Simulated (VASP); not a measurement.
Set up this calculation in VASP 6.6.1, as the native input.

```
Task                   : single point
Functional             : PBE
Potentials or basis    : VASP PAW PBE potentials, release 64 (Gd, N)
Cutoff                 : 800 eV
k mesh                 : 4 × 4 × 2
Occupations            : gaussian, width 0.1 eV
Spin                   : collinear spin, antiferromagnetic start
Starting moments       : [7.48, 7.48, -7.48, -7.48, 0.0, 0.0, 0.0, 0.0] μB
Dipole correction      : no
Second try             : not_converged
Further INCAR settings : ALGO = All; EDIFF = 1e-06; NBANDS = 60
```

The structure of GdN lies in POSCAR:

```
GdN
1.0
   -2.0298521239      3.5140745445      0.0012998089
   -0.0001669320      0.0008322917      5.0647041688
    6.1006836948      3.5205658271      0.0005304934
Gd N
4 4
Direct
   -0.0000102777      0.4875231945      0.3336517577
    0.5000981750      0.4875179976      0.8336462295
    0.4999185129      0.9875112060      0.1663510670
    1.0000188318      0.9875227879      0.6663505233
   -0.0000755837      1.0124500231      0.3334478375
    0.5000833896      0.0125075103      0.8334455332
    0.4998959293      0.5124929965      0.1665530877
    1.0000710227      0.5124742841      0.6665539644
```

One way to write it, as run:

INCAR

```
PREC = Accurate
ENCUT = 800
EDIFF = 1E-6
ISMEAR = 0
SIGMA = 0.1
LREAL = F
LASPH = T
NELM = 300
ALGO = All
ISIF = 2
LWAVE = F
LCHARG = F
ISPIN = 2
MAGMOM = 7.48 7.48 -7.48 -7.48 0 0 0 0
LORBIT = 11
LMAXMIX = 6
GGA = PE
NBANDS = 60
GGA_COMPAT = F
ISEARCH = 1
KPAR = 4
```

KPOINTS

```
regular mesh
0
Gamma
  4 4 2
```

Potentials or basis: VASP PAW PBE potentials, release 64 (Gd, N).

The run is started by

```sh
$ cat potpaw_PBE.64/Gd/POTCAR potpaw_PBE.64/N/POTCAR > POTCAR
$ mpirun -np 4 vasp_std > vasp.out
```

Results of the run:

```json
{
 "Pressure": "0.3 GPa",
 "Largest force": "0.006 eV/Å",
 "Band gap on the k mesh": "1.27 eV",
 "Net moment": "0.00 μB per cell",
 "Site moments": "Gd +6.77, -6.77 (each value once); N +0.02, -0.02 (each value once) μB",
 "Valence electrons inside the program's atomic spheres": "Gd 15.25; N 3.62"
}
```

Caveat: the k points lie up to 0.45 Å⁻¹ apart; the antiferromagnetic order is the one typed at the start, and another may lie lower; spin-orbit coupling is left out, which moves the levels of the heavy elements; semilocal functionals describe open f shells poorly, which spoils levels, moments and volumes.

Wall time 57 min on 4 MPI ranks on Intel(R) Xeon(R) Platinum 8259CL CPU @ 2.50GHz (Skylake/Cascade Lake), on a shared host, peak memory 1.3 GiB a rank.
